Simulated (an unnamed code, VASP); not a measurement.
# AlP in VASP and in the unnamed code

```
Al P
1.0
     0.00000    2.75340    2.75340
     2.75340    0.00000    2.75340
     2.75340    2.75340    0.00000
Al P
1 1
Direct
  0.00000 0.00000 0.00000
  0.25000 0.25000 0.25000
```

Alike in both runs: task single point; functional PBEsol; k mesh 8 × 8 × 8; occupations gaussian, width 0.02 eV; no spin polarisation.

```csv
,VASP,unnamed code
version,VASP 6.6.1,unnamed code
potentials or method,"VASP PAW PBE potentials, release 64 (Al, P)","scalar-relativistic, plane waves, PAW"
plane-wave cutoff (eV),500,420
valence electrons in the cell,8,8
```

```csv
,VASP,unnamed code,unnamed code less VASP
gap on the k mesh at the Fermi level (eV),1.49,1.49,+0.003
least direct gap on the mesh (eV),2.99,2.98,-0.006
pressure (GPa),-1.6,-1.7,-0.03
```

VASP's potentials were made for PBE, not for PBEsol.

Cost of the runs:

- unnamed code: 22 s of wall time on 1 thread of an Arm Neoverse V1, started by `dft run input.yaml --threads 1 --pin off --max-ram 2560MiB --backend cpu --events-out ev --progress --plain --runs-dir out`.

Each run was timed once on a host shared with other jobs, which can slow it. A time includes anything else that the run computed. The unnamed code was a development build. These times show the scale of the cost.
